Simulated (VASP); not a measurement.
Here is a VASP 6.6.1 calculation.

POSCAR

```
AlN
1.0
    3.1032086864      0.0000000000      0.0000000000
   -1.5516043432      2.6874575556      0.0000000000
    0.0000000000      0.0000000000      4.9717104422
Al N
2 2
Direct
    0.3333333333      0.6666666667     -0.0023460808
    0.6666666667      0.3333333333      0.4976539192
    0.3333333333      0.6666666667      0.3793460808
    0.6666666667      0.3333333333      0.8793460808
```

The input INCAR.step1:

```
SYSTEM = AlN
PREC = Accurate ; ENCUT = 660
ISMEAR = 0 ; SIGMA = 0.02
LREAL = .False. ; LASPH = .True.
NELM = 120 ; NBANDS = 16
GGA = PE ; ALGO = Normal
EDIFF = 1E-5 ; LWAVE = .True.
LCHARG = .False. ; GGA_COMPAT = .False.
```

The input INCAR.step2:

```
SYSTEM = AlN
PREC = Accurate ; ENCUT = 660
EDIFF = 1E-6 ; ISMEAR = 0
SIGMA = 0.02 ; LREAL = .False.
LASPH = .True. ; NELM = 120
ALGO = Normal ; ISIF = 2
LWAVE = .False. ; LCHARG = .False.
METAGGA = R2SCAN ; LMIXTAU = .True.
LUSE_VDW = .True. ; IVDW_NL = 2
BPARAM = 11.95 ; CPARAM = 0.0093
NBANDS = 16 ; ISTART = 1
GGA_COMPAT = .False.
```

File KPOINTS:

```
regular mesh
0
Gamma
  9 9 6
  0 0 0
```

Potentials or basis: VASP PAW PBE potentials, release 64 (Al, N).

Launch:

```console
$ cat potpaw_PBE.64/Al/POTCAR potpaw_PBE.64/N/POTCAR > POTCAR
$ cp INCAR.step1 INCAR
$ mpirun -np 1 vasp_std > vasp.out
$ cp INCAR.step2 INCAR
$ mpirun -np 1 vasp_std > vasp.out
```

**Question.** Estimate the largest force.

**Answer.** 0.004 eV/Å.

**Question.** What does it give for the pressure?

**Answer.** -0.3 GPa.

**Question.** Estimate the band gap on the k mesh.

**Answer.** 4.91 eV.

Forces on the atoms (eV/Å):
```
Al   0.000  0.000  0.004
Al   0.000  0.000  0.004
N    0.000  0.000 -0.004
N    0.000  0.000 -0.004
```

Caveat: the PAW data sets were made with another functional, which shifts forces and pressure a little. A k mesh can miss the band edges.

Time and hardware: the VASP run behind this (4 atoms in its input) needed 3.4 min on one MPI rank of Intel Xeon (Emerald Rapids). The host was shared with other jobs.
